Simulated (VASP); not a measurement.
# BiAs (P3m1) in VASP: relaxation of cell and atoms with PBE

Aim: the relaxation of cell and atoms of BiAs with PBE.

Program: VASP 6.6.1. These are calculated values, not measurements. Logs are shortened: lines on timing, memory, paths and dates and some standing lists are left out, and cuts for length are marked.

**1. The cell of the first run**

Symmetry: P3m1, No. 156, trigonal system. Conventional cell: a = 3.906 Å, b = 3.906 Å, c = 4.342 Å, α = 90.00°, β = 90.00°, γ = 120.00°. Bi (site symmetry 3m) has 3 As at 2.67 Å within 3.5 Å. As (site symmetry 3m) has 3 Bi at 2.67 Å within 3.5 Å.

The cell was generated, and may not be a known phase.

**2. Relaxation of cell and atoms, PBE**

Input file INCAR:

```
ALGO = Normal ; EDIFF = 1E-7
EDIFFG = -0.08 ; ENCUT = 500
GGA = PE ; GGA_COMPAT = False
IBRION = 2 ; ISIF = 3
ISMEAR = 0 ; LASPH = True
LCHARG = False ; LREAL = False
LWAVE = False ; NELM = 120
NELMIN = 4 ; NSW = 36
PREC = Accurate ; SIGMA = 0.2
```

Input file KPOINTS:

```
k-points
0
Gamma
  6 6 5
```

Input file POSCAR:

```
BiAs
1.0
    3.9060462400      0.0000000000      0.0000000000
   -1.9530231200      3.3827352700      0.0000000000
    0.0000000000      0.0000000000      4.3420179100
Bi As
1 1
Direct
    0.3333333300      0.6666666700      0.0617518600
    0.6666666700      0.3333333300      0.3908423600
```

Potentials or basis: VASP PAW PBE potentials, release 64 (Bi_d, As).

Launch:

```
$ cat potpaw_PBE.64/Bi_d/POTCAR potpaw_PBE.64/As/POTCAR > POTCAR
$ mpirun -np 1 vasp_std > vasp.out
```

OUTCAR:

```text
EDIFF = 1E-7
   EDIFFG = -0.08
   ENCUT = 500
   GGA = PE
   IBRION = 2
   ISIF = 3
   ISMEAR = 0
   LASPH = True
   LREAL = False
   NELM = 120
   NELMIN = 4
   NSW = 36
   PREC = Accurate

 ion  position               nearest neighbor table
   1  0.333  0.667  0.062-   2 2.67   2 2.67   2 2.67
   2  0.667  0.333  0.391-   1 2.67   1 2.67   1 2.67

  LATTYP: Found a hexagonal cell.
 ALAT       =     3.9060462400
 C/A-ratio  =     1.1116145696

  Lattice vectors:

 A1 = (   3.9060462400,   0.0000000000,   0.0000000000)
 A2 = (  -1.9530231200,   3.3827352700,   0.0000000000)
 A3 = (   0.0000000000,   0.0000000000,   4.3420179100)

Analysis of symmetry for initial positions (statically):
=====================================================================
 Subroutine PRICEL returns:
 Original cell was already a primitive cell.

 Routine SETGRP: Setting up the symmetry group for a
 hexagonal supercell.

 Subroutine GETGRP returns: Found  6 space group operations
 (whereof  6 operations were pure point group operations)
 out of a pool of 24 trial point group operations.

The static configuration has the point symmetry C_3v.

Analysis of symmetry for dynamics (positions and initial velocities):
=====================================================================
 Subroutine PRICEL returns:
 Original cell was already a primitive cell.

 Routine SETGRP: Setting up the symmetry group for a
 hexagonal supercell.

 Subroutine GETGRP returns: Found  6 space group operations
 (whereof  6 operations were pure point group operations)
 out of a pool of 24 trial point group operations.

The dynamic configuration has the point symmetry C_3v.

 Subroutine INISYM returns: Found  6 space group operations
 (whereof  6 operations are pure point group operations),
 and found     1 'primitive' translations

----------------------------------------------------------------------------------------

                                     Primitive cell

  volume of cell :      57.3716

  direct lattice vectors                    reciprocal lattice vectors
     3.906046240  0.000000000  0.000000000     0.256013354  0.147809379  0.000000000
    -1.953023120  3.382735270  0.000000000     0.000000000  0.295618758  0.000000000
     0.000000000  0.000000000  4.342017910     0.000000000  0.000000000  0.230307664

  length of vectors
     3.906046240  3.906046238  4.342017910     0.295618758  0.295618758  0.230307664

  position of ions in fractional coordinates (direct lattice)
     0.333333330  0.666666670  0.061751860
     0.666666670  0.333333330  0.390842360

  ion indices of the primitive-cell ions
   primitive index   ion index
                 1           1
                 2           2

----------------------------------------------------------------------------------------

[... 69 lines left out ...]
   EDIFF  = 0.1E-06   stopping-criterion for ELM
   LREAL  =      F    real-space projection
   EDIFFG = -.8E-01   stopping-criterion for IOM
   NSW    =     36    number of steps for IOM
   IBRION =      2    ionic relax: 0-MD 1-quasi-New 2-CG
   NFREE  =      1    steps in history (QN), initial steepest desc. (CG)
   ISIF   =      3    stress and relaxation
   ISYM   =      2    0-nonsym 1-usesym 2-fastsym
   POTIM  = 0.5000    time-step for ionic-motion
   TEBEG  =    0.0;   TEEND  =   0.0 temperature during run
   PSTRESS=    0.0 pullay stress
   NELECT =      20.0000    total number of electrons
   NUPDOWN=      -1.0000    fix difference up-down
   EMIN   =  10.00;   EMAX   =-10.00  energy-range for DOS
   EFERMI =   0.00;   METHOD = LEGACY
   ISMEAR =     0;   SIGMA  =   0.20  broadening in eV -4-tet -1-fermi 0-gaus
   EFERMI_NEDOS =   21; number of points for ismear=-14 and -15
   IALGO  =     38    algorithm
   IMIX   =      4    mixing-type and parameters
     AMIX     =   0.40;   BMIX     =  1.00
     AMIX_MAG =   1.60;   BMIX_MAG =  1.00
  volume/ion in A,a.u.               =      28.69       193.58
  Fermi-wavevector in a.u.,A,eV,Ry     =   1.152177  2.177299 18.061892  1.327512
  Thomas-Fermi vector in A             =   2.288830
   LORBIT       =      0    0 simple, 1 ext, 2 COOP (PROOUT), +10 PAW based schemes
   GGA     = PE    functional components
   LHFCALC =     F    Hartree Fock is set to
   AEXX    =    0.0000 exact exchange contribution
   IVDW    =     0    specifies the selected vdW correction
   LEPSILON=     F    determine dielectric tensor
   LRPA    =     F    only Hartree local field effects (RPA)
 conjugate gradient relaxation of ions
 non-spin polarized calculation
 Gauss-broadening in eV      SIGMA  =   0.20
  energy-cutoff  :      500.00
  volume of cell :       57.37
 maximum number of plane-waves:      1473
   NGX = 15   NGY = 15   NGZ = 15

--------------------------------------- Ionic step        1  -------------------------------------------

 number of electron      20.0000001 magnetization

 Free energy of the ion-electron system (eV)
  ---------------------------------------------------
  ext. energy  EPLUGINS =         0.00000000
  ---------------------------------------------------
  free energy    TOTEN  =        -8.26092327 eV

  energy without entropy =       -8.24951090  energy(sigma->0) =       -8.25521709

 E-fermi :   5.9246     XC(G=0):  -9.5358

 val. band max:        5.9199344301   @ k =   0.3333  -0.0000   0.2000
 cond. band min:       5.9268287392   @ k =   0.1667  -0.0000   0.4000
 fundamental gap:      0.0068943091
 Fermi energy:         5.9246151499

 k-point     1 :       0.0000    0.0000    0.0000
  band No.  band energies     occupation
      1     -17.1649      2.00000
      2     -17.1649      2.00000
      3     -17.1028      2.00000
      4     -17.0860      2.00000
      5     -17.0860      2.00000
      6      -8.3626      2.00000
      7      -1.2048      2.00000
      8       3.4071      2.00000
      9       4.7798      2.00000
     10       4.7798      2.00000
     11       7.5085      0.00000
     12       8.5812      0.00000
     13       8.5812      0.00000
     14      12.2310      0.00000
[... 570 lines left out ...]
--------------------------------------- Ionic step        6  -------------------------------------------

 number of electron      19.9999999 magnetization

 Free energy of the ion-electron system (eV)
  ---------------------------------------------------
  ext. energy  EPLUGINS =         0.00000000
  ---------------------------------------------------
  free energy    TOTEN  =        -8.47361125 eV

  energy without entropy =       -8.46683606  energy(sigma->0) =       -8.47022365

 E-fermi :   4.7069     XC(G=0):  -9.0772

 val. band max:        4.5945376538   @ k =   0.1667  -0.0000   0.4000
 cond. band min:       4.8089053267   @ k =   0.3333  -0.0000   0.2000
 fundamental gap:      0.2143676729
 Fermi energy:         4.7069363288

 k-point     1 :       0.0000    0.0000    0.0000
  band No.  band energies     occupation
      1     -18.1577      2.00000
      2     -18.1577      2.00000
      3     -18.1171      2.00000
      4     -18.1073      2.00000
      5     -18.1073      2.00000
      6      -8.5415      2.00000
      7      -2.7052      2.00000
      8       2.5129      2.00000
      9       3.8527      2.00000
     10       3.8527      2.00000
     11       6.5749      0.00000
     12       7.2687      0.00000
     13       7.2687      0.00000
     14      10.8508      0.00000
[... 420 lines left out ...]
  FREE ENERGIE OF THE ION-ELECTRON SYSTEM (eV)
  ---------------------------------------------------
  free  energy   TOTEN  =        -8.4736112519 eV

  energy  without entropy=       -8.4668360562  energy(sigma->0) =       -8.47022365

 reached required accuracy - stopping structural energy minimisation
```

CONTCAR:

```text
BiAs
   1.00000000000000
     4.0607779092122973    0.0000000000000000    0.0000000000000000
    -2.0303889546061487    3.5167368260447534    0.0000000000000000
    -0.0000000000000000    0.0000000000000000    4.4763544392406223
  Bi              As
     1     1
Direct
     0.3333333300000021    0.6666666699999979    0.0539830850006905
     0.6666666699999979    0.3333333300000021    0.3986111349993112

  0.00000000E+00  0.00000000E+00  0.00000000E+00
  0.00000000E+00  0.00000000E+00  0.00000000E+00
```

Run time: 2.2 min. Hardware: 1 thread of Intel Xeon 8481C, shared host; peak memory 0.18 GiB.

Results:

- Free energy: -8.4736 eV
- Relaxed volume: 31.96 Å³/atom
- Relaxed cell: a = 4.061 Å, b = 4.061 Å, c = 4.476 Å, α = 90.00°, β = 90.00°, γ = 120.00°
- Space group after relaxing (to 0.1 Å): P3m1 (No. 156)
- Energy gained by relaxing: 106.3 meV/atom
- Ionic steps: 6
- Pressure after relaxing: 0.2 GPa
- Largest force after relaxing: 0.032 eV/Å
- Band gap on the k mesh: 0.21 eV (least direct gap 1.03 eV)

Forces on the atoms (eV/Å):
```
Bi   0.000  0.000  0.032
As   0.000  0.000 -0.032
```

Stress tensor (GPa, compression positive):
```
 0.28  0.00  0.00
 0.00  0.28  0.00
 0.00  0.00 -0.02
```

The path:
| step | energy change (eV) | largest force (eV/Å) | pressure (GPa) | volume (Å³) |
| --- | --- | --- | --- | --- |
| 1 | 0.0000 | 1.5617 | 8.62 | 57.37 |
| 2 | -0.0289 | 1.2421 | -5.01 | 71.17 |
| 3 | -0.2107 | 0.1408 | 0.01 | 63.87 |
| 4 | -0.2108 | 0.1130 | 0.15 | 63.73 |
| 5 | -0.2108 | 0.0865 | 0.28 | 63.60 |
| 6 | -0.2127 | 0.0322 | 0.18 | 63.93 |

Final structure:
```
CELL_PARAMETERS angstrom
4.06078 0.00000 0.00000
-2.03039 3.51674 0.00000
0.00000 0.00000 4.47635
ATOMIC_POSITIONS crystal
Bi 0.33333 0.66667 0.05398
As 0.66667 0.33333 0.39861
```

Caveat: spin-orbit coupling is left out, which moves the levels of the heavy elements; this functional lacks dispersion, which binds layers or chains, so the pressure and a relaxed spacing across them are unreliable; the relaxation stopped at a loose force limit of 0.08 eV/Å, so its end isn't a converged minimum.
